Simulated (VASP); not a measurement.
Here is a VASP 6.6.1 calculation.

The input POSCAR:

```
AlCo
1.0
    0.0000000000      2.3681885747      2.3681885747
    2.3681885747      0.0000000000      2.3681885747
    2.3681885747      2.3681885747      0.0000000000
Co Al
1 1
Direct
    0.0000000000      0.0000000000      0.0000000000
    0.5000000000      0.5000000000      0.5000000000
```

INCAR.step1

```
SYSTEM = AlCo
PREC = Accurate
ENCUT = 520
ISMEAR = -1
SIGMA = 0.08
LREAL = .False.
LASPH = .True.
NELM = 60
NBANDS = 13
GGA = PE
ALGO = Normal
EDIFF = 1E-4
LWAVE = .True.
LCHARG = .False.
```

INCAR.step2

```
SYSTEM = AlCo
PREC = Accurate
ENCUT = 520
EDIFF = 1E-7
ISMEAR = -1
SIGMA = 0.08
LREAL = .False.
LASPH = .True.
NELM = 60
ALGO = Normal
ISIF = 2
LWAVE = .False.
LCHARG = .True.
METAGGA = R2SCAN
LMIXTAU = .True.
LELF = .True.
LVHAR = .True.
NBANDS = 13
ISTART = 1
```

Contents of KPOINTS:

```
Automatic mesh
0
Gamma
  15 15 15
  0 0 0
```

Potentials or basis: VASP PAW PBE potentials, release 64 (Co, Al).

Run with:

```console
$ cat potpaw_PBE.64/Co/POTCAR potpaw_PBE.64/Al/POTCAR > POTCAR
$ cp INCAR.step1 INCAR
$ mpirun -np 1 vasp_std > vasp.out
$ cp INCAR.step2 INCAR
$ mpirun -np 1 vasp_std > vasp.out
```

Task: What does it give for the pressure?

Result: -0.2 GPa.

Task: What does it give for the band gap on the k mesh?

Result: Zero (bands 6 and 7 overlap by 0.08 eV).

Caveat: the PAW data sets were made with another functional, which shifts forces and pressure a little; the run has no spin polarisation. Spin polarisation is off, so any magnetic state and its effect on volume and gap are missing.

The r2SCAN single point behind this (2 atoms in its input) took 5.3 min (wall time) on one MPI rank of Intel Xeon 8259CL. The host was shared with other jobs.
